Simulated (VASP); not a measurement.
Write the native input for VASP 6.6.1 that does the following.

- Task: single point
- Functional: PBEsol
- Potentials or basis: VASP PAW PBE potentials, release 64 (N, In_d, Sb)
- Cutoff: 600 eV
- k mesh: 4 × 4 × 4
- Occupations: fermi-dirac, width 0.02 eV
- Spin: no spin polarisation
- Dipole correction: no
- Further INCAR settings: ALGO = Normal; EDIFF = 1e-06; NBANDS = 26

The structure of In2SbN lies in POSCAR:

```
In2SbN
1.0
    3.8532434247      0.0000000000      0.0000000000
    0.0000000000      3.8532434247      0.0000000000
    0.0000000000      0.0000000000      6.4592854883
N In Sb
1 2 1
Direct
    0.0000000000      0.0000000000      0.0000000000
    0.0000000000      0.5000000000      0.8283746650
    0.5000000000      0.0000000000      0.1716253350
    0.5000000000      0.5000000000      0.5000000000
```

One way to write it, as run:

INCAR

```
SYSTEM = In2SbN
  ALGO = Normal
  EDIFF = 1E-6
  ENCUT = 600
  GGA = PS
  GGA_COMPAT = .FALSE.
  ISIF = 2
  ISMEAR = -1
  LASPH = .TRUE.
  LCHARG = .FALSE.
  LREAL = .FALSE.
  LWAVE = .FALSE.
  NBANDS = 26
  NELM = 120
  PREC = Accurate
  SIGMA = 0.02
```

KPOINTS

```
k-points
0
G
  4 4 4
  0 0 0
```

Potentials or basis: VASP PAW PBE potentials, release 64 (N, In_d, Sb).

The run is started by

```console
$ cat potpaw_PBE.64/N/POTCAR potpaw_PBE.64/In_d/POTCAR potpaw_PBE.64/Sb/POTCAR > POTCAR
$ mpirun -np 1 vasp_std > vasp.out
```

It gave:

```
Pressure               : -1.0 GPa
Largest force          : 0.272 eV/Å
Band gap on the k mesh : zero (bands 18 and 19 overlap by 1.25 eV)
```

Caveat: the k points lie up to 0.41 Å⁻¹ apart, too coarse for converged energies and pressures of a metal; the PAW data sets were made with another functional, which shifts forces and pressure a little; spin-orbit coupling is left out, which moves the levels of the heavy elements.

Run time: 61 s on 1 thread of Intel Xeon 8481C, with other jobs on the host, peak memory 0.25 GiB.
